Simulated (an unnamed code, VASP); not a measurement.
**Two plane-wave programs on Ta2N**

The input INCAR:

```
SYSTEM = Ta2N
PREC = Accurate
ENCUT = 700
EDIFF = 1E-6
ISMEAR = 0
SIGMA = 0.15
LREAL = .FALSE.
LASPH = .TRUE.
NELM = 120
ALGO = Normal
ISIF = 2
LWAVE = .FALSE.
LCHARG = .TRUE.
LELF = .TRUE.
LVHAR = .TRUE.
NBANDS = 22
GGA_COMPAT = .FALSE.
```

KPOINTS

```
Automatic mesh
0
G
  15 15 8
  0 0 0
```

POSCAR

```
Ta2N
1.0
    3.0618406011      0.0000000000      0.0000000000
   -1.5309203006      2.6516317429      0.0000000000
    0.0000000000      0.0000000000      4.7871626750
Ta N
2 1
Direct
    0.6666666667      0.3333333333      0.7466885012
    0.3333333333      0.6666666667      0.2533114988
    0.0000000000      0.0000000000      0.0000000000
```

Input for the unnamed code:

```yaml
crystal:
  lattice:
    - [3.0618406011, 0.0, 0.0]
    - [-1.5309203006, 2.6516317429, 0.0]
    - [0.0, 0.0, 4.787162675]
  atoms:
    - { symbol: Ta, position: [0.6666666667, 0.3333333333, 0.7466885012] }
    - { symbol: Ta, position: [0.3333333333, 0.6666666667, 0.2533114988] }
    - { symbol: "N", position: [0.0, 0.0, 0.0] }
basis:
  ecutwfc: 520.0
kpoints:
  mp_grid: { grid: [15, 15, 8] }
hamiltonian:
  xc: lda
  pseudopotentials: { kind: paw, paw: { folder: soft_1 } }
scf:
  occupations: { method: gaussian, width: 0.15 }
output:
  forces: true
  stress: true
  eigenvalues: true
```

Alike in both runs: task single point; functional LDA; k mesh 15 × 15 × 8; occupations gaussian, width 0.15 eV; no spin polarisation.

|  | VASP | unnamed code |
| --- | --- | --- |
| version | VASP 6.6.1 | unnamed code |
| potentials or method | VASP PAW LDA potentials, release 64 (Ta_sv_GW, N) | scalar-relativistic, plane waves, PAW |
| plane-wave cutoff (eV) | 700 | 520 |
| valence electrons in the cell | 31 | 31 |

The unnamed code gave:

| Property | Result |
| --- | --- |
| gap on the k mesh at the Fermi level (eV) | none |
| pressure (GPa) | 0.0 |
| traceless stress, the component that is largest in VASP (GPa) | -0.16 |
| rms of the force components (eV/Å) | 0.002 |

Problem. What did VASP give for the same quantities?

Solution. gap on the k mesh at the Fermi level (eV): none; pressure (GPa): 0.9; traceless stress, the component that is largest in VASP (GPa): -0.30; rms of the force components (eV/Å): 0.020.

The unnamed code warns that its potentials were made for another functional, while VASP's fit it. LDA's correlation is that of Perdew and Zunger in VASP and of Perdew and Wang (1992) in the unnamed code. Atom by atom the forces differ by 0.018 eV/Å (rms over components). A gap of «none» marks a metal or a gap that the smearing closes.

Spin-orbit coupling is off throughout.

Cost of the runs:

- unnamed code: 8.6 s of wall time on 2 threads of an Arm Neoverse N1, started by `dft run input.yaml --threads 2 --pin off --max-ram 4096MiB --backend cpu --events-out ev --progress --plain --runs-dir out`.

Each run was timed once on a shared host, so it is rough. A time includes anything else that the run computed. The unnamed code was a development build. These times show the scale of the cost.
